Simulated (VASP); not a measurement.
Set up this calculation in VASP 6.6.1, as the native input.

* Task: electric field gradients
* Functional: PBE
* Potentials or basis: VASP PAW PBE potentials, release 64 (Ti_sv)
* Cutoff: 400 eV
* k mesh: 11 × 11 × 11
* Occupations: fermi-dirac, width 0.05 eV
* Spin: no spin polarisation
* Dipole correction: no
* Further INCAR settings: ALGO = Normal; EDIFF = 1e-08; NBANDS = 19

The structure of Ti lies in POSCAR:

```
Ti
1.0
    0.0000000000      2.8397985262      2.8397985262
    2.8397985262      0.0000000000      2.8397985262
    2.8397985262      2.8397985262      0.0000000000
Ti
2
Direct
    0.0000000000      0.0000000000      0.0000000000
    0.2500000000      0.2500000000      0.2500000000
```

This isn't the form of Ti at room conditions, which is hcp.

The input as run:

INCAR

```
PREC = Accurate ; ENCUT = 400
EDIFF = 1E-8 ; ISMEAR = -1
SIGMA = 0.05 ; LREAL = False
LASPH = True ; NELM = 120
ALGO = Normal ; ISIF = 2
LWAVE = False ; LCHARG = False
GGA = PE ; LEFG = True
NBANDS = 19 ; GGA_COMPAT = False
```

KPOINTS

```
regular mesh
0
Gamma
  11 11 11
```

Potentials or basis: VASP PAW PBE potentials, release 64 (Ti_sv).

The run is started by

```sh
$ cat potpaw_PBE.64/Ti_sv/POTCAR > POTCAR
$ mpirun -np 1 vasp_std > vasp.out
```

Results of the run:

```json
{
  "Pressure": "-0.7 GPa",
  "Band gap on the k mesh": "zero (bands 12 and 13 overlap by 0.20 eV)",
  "Largest electric field gradient by atom": "under 0.05 V/Å² on every atom"
}
```

It took 53 s on 1 thread of AMD EPYC (Zen 3), with other jobs on the host, peak memory 0.14 GiB.
